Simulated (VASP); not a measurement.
Wanted: the native input for a VASP 6.6.1 run.

| Quantity | Value |
| --- | --- |
| Task | single point |
| Functional | LDA |
| Potentials or basis | VASP PAW PBE potentials, release 64 (Nd, B, Ru_pv) |
| Cutoff | 520 eV |
| k mesh | 4 × 4 × 1, shifted |
| Occupations | fermi-dirac, width 0.1 eV |
| Spin | collinear spin, ferromagnetic start |
| Starting moments | [3.0, 0.0, 0.0, 2.0, 2.0, 2.0] μB |
| Dipole correction | yes |
| Electric field (eV/Å) | -0.085 eV/Å |
| Further INCAR settings | ALGO = Normal; EDIFF = 1e-07; NBANDS = 44; EFIELD = -0.085 |

The structure of NdB2Ru3 lies in POSCAR:

```
NdB2Ru3
1.0
    5.7066530000      0.0000000000      0.0000000000
   -2.9049140000      4.7944300000      0.0000000000
    0.0000000000      0.0000000000     18.6243352900
Nd B Ru
1 2 3
Direct
    0.9623840000      0.9333130000      0.5436078700
    0.3843760000      0.6701180000      0.5331345000
    0.6555450000      0.3347830000      0.5322101000
    0.4822610000      0.0176600000      0.4563921300
    0.5251690000      0.5420870000      0.4638477500
    0.0172900000      0.5544230000      0.4688019600
```

These files were run (other wordings do the same):

INCAR

```
SYSTEM = NdB2Ru3
ALGO = Normal
DIPOL = 0.5 0.5 0.500
EDIFF = 1E-7
EFIELD = -0.085
ENCUT = 520
GGA = CA
IDIPOL = 3
ISIF = 2
ISMEAR = -1
ISPIN = 2
LASPH = .TRUE.
LCHARG = .TRUE.
LDIPOL = .TRUE.
LELF = .TRUE.
LMAXMIX = 6
LORBIT = 11
LREAL = .FALSE.
LVACPOTAV = .TRUE.
LVHAR = .TRUE.
LWAVE = .FALSE.
MAGMOM = 3 0 0 2 2 2
NBANDS = 44
NELM = 150
PREC = Accurate
SIGMA = 0.1
```

KPOINTS

```
Automatic mesh
0
Gamma
  4 4 1
  0.5 0 0
```

Potentials or basis: VASP PAW PBE potentials, release 64 (Nd, B, Ru_pv).

The run is started by

```bash
$ cat potpaw_PBE.64/Nd/POTCAR potpaw_PBE.64/B/POTCAR potpaw_PBE.64/Ru_pv/POTCAR > POTCAR
$ mpirun -np 1 vasp_std > vasp.out
```

Results of the run:

* Largest force: 2.705 eV/Å
* Net moment: 2.69 μB per cell
* Site moments: Nd +3.05; B +0.02, +0.01; Ru -0.22, -0.14, -0.31 μB
* Valence electrons inside the program's atomic spheres: Nd 11.16; B 1.74, 1.67; Ru 12.57, 12.82, 12.63

Caveat: the magnetic or orbital state may not be the lowest; the PAW data sets were made with another functional, which shifts forces and pressure a little.

Wall time 21 min on 1 thread of AMD EPYC 9R45 96-Core Processor (Zen 5), on a shared host, peak memory 0.64 GiB.
